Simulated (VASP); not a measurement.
Runs of VASP 6.6.1 on C. The structure is that of space group P6_3/mmc (No. 194), or close to it. The cells are those of the table. 

| cell | pressure (GPa) | largest force (eV/Å) |
| --- | --- | --- |
| a = 2.503, b = 2.503, c = 6.879 Å, angles 90.0, 90.0, 120.0°, 4 atoms | -13.0 | 0.58 |
| a = 2.428, b = 2.428, c = 6.675 Å, angles 90.0, 90.0, 120.0°, 4 atoms | (a) | 0.55 |
| a = 2.526, b = 2.526, c = 6.945 Å, angles 90.0, 90.0, 120.0°, 4 atoms | -19.3 | 0.58 |
| a = 2.453, b = 2.453, c = 6.744 Å, angles 90.0, 90.0, 120.0°, 4 atoms | (b) | 0.56 |
| a = 2.478, b = 2.478, c = 6.813 Å, angles 90.0, 90.0, 120.0°, 4 atoms | -5.9 | 0.57 |

Alike in all rows: task single point; level PBEsol; potentials or basis VASP PAW PBE potentials, release 64 (C); no spin polarisation; k mesh 11 × 11 × 4; cutoff (eV) 600; smearing methfessel-paxton 0.1 eV.

Problem. Estimate the missing entries.

Solution. (a) 11.8; (b) 2.4.

Caveats: this functional lacks dispersion, which binds layers or chains, so the pressure and a relaxed spacing across them are unreliable; the PAW data sets were made with another functional, which shifts forces and pressure a little; the stress differs along the axes, from -20 to 0 GPa (at least some runs); the stress differs along the axes, from 1 to 17 GPa (at least some runs); the stress differs along the axes, from -29 to 0 GPa (at least some runs); the stress differs along the axes, from -9 to 0 GPa (at least some runs).

Time and hardware: 5 timed runs behind this (PBEsol single point; inputs of 4 atoms) took 28 to 44 s of wall time each (median 31 s), on one MPI rank of AMD EPYC 7R43 (Zen 3). Launch command: `mpirun -np 1 vasp_std > vasp.out`. The hosts were shared with other jobs.
